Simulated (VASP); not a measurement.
HfIn4SiO6: single point with r2SCAN

The system is HfIn4SiO6.

```
Hf In Si O
1.0
     2.68308   -4.64776    0.01008
     2.68308    4.64776    0.01008
    -1.85129    0.00000    7.26590
Hf In Si O
1 4 1 6
Direct
  0.78825 0.21175 0.00000
  0.62130 0.37870 0.50000
  0.45490 0.54510 0.00000
  0.28548 0.71452 0.50000
  0.95790 0.04210 0.50000
  0.12158 0.87842 0.00000
  0.06295 0.11411 0.86555
  0.88589 0.93705 0.13445
  0.79444 0.53846 0.86557
  0.46154 0.20556 0.13443
  0.15451 0.62989 0.13436
  0.37011 0.84549 0.86564
```

```
Program                : VASP 6.6.1
Task                   : single point
Functional             : r2SCAN
Potentials or basis    : VASP PAW PBE potentials, release 64 (Hf_pv, In_d, Si, O)
Cutoff                 : 520 eV
k mesh                 : 4 × 4 × 3
Occupations            : fermi-dirac, width 0.05 eV
Spin                   : no spin polarisation
Dipole correction      : no
Further INCAR settings : ALGO = Normal; EDIFF = 1e-07; NBANDS = 63
```

```
Pressure               : -0.3 GPa
Largest force          : 0.171 eV/Å
Band gap on the k mesh : zero (bands 51 and 52 overlap by 1.39 eV)
```

Forces on the atoms (eV/Å):
```
Hf   0.000  0.002  0.000
In   0.000 -0.001  0.000
In   0.000  0.003  0.000
In   0.000 -0.001  0.000
In   0.000  0.003  0.000
Si   0.000 -0.001  0.000
O   -0.074  0.142  0.036
O    0.074  0.142 -0.036
O   -0.091 -0.140  0.038
O    0.091 -0.140 -0.038
O   -0.166 -0.004 -0.039
O    0.166 -0.004  0.039
```

Stress tensor (GPa, compression positive):
```
-0.35  0.00 -0.01
 0.00 -0.37  0.00
-0.01  0.00 -0.24
```

Levels at points of the mesh, in eV from the Fermi level:
```tsv
k point	band 47	band 48	band 49	band 50	band 51	band 52	band 53	band 54	band 55	band 56
(0.00, 0.00, 0.00)	-4.42	-4.34	-0.77	-0.66	-0.56	-0.54	-0.39	-0.38	0.59	0.80
(0.50, 0.00, 0.00)	-4.39	-4.35	-4.14	-2.83	-2.08	1.18	1.46	1.80	1.97	2.14
(0.50, 0.50, 0.00)	-4.47	-4.42	-4.30	-2.76	-1.89	1.25	1.55	1.56	1.97	2.33
```

Run time: 15 min on 1 thread of Intel(R) Xeon(R) Platinum 8488C (Sapphire Rapids), on a shared host, peak memory 0.43 GiB.

Caveat: the PAW data sets were made with another functional, which shifts forces and pressure a little; spin-orbit coupling is left out, which moves the levels of the heavy elements.
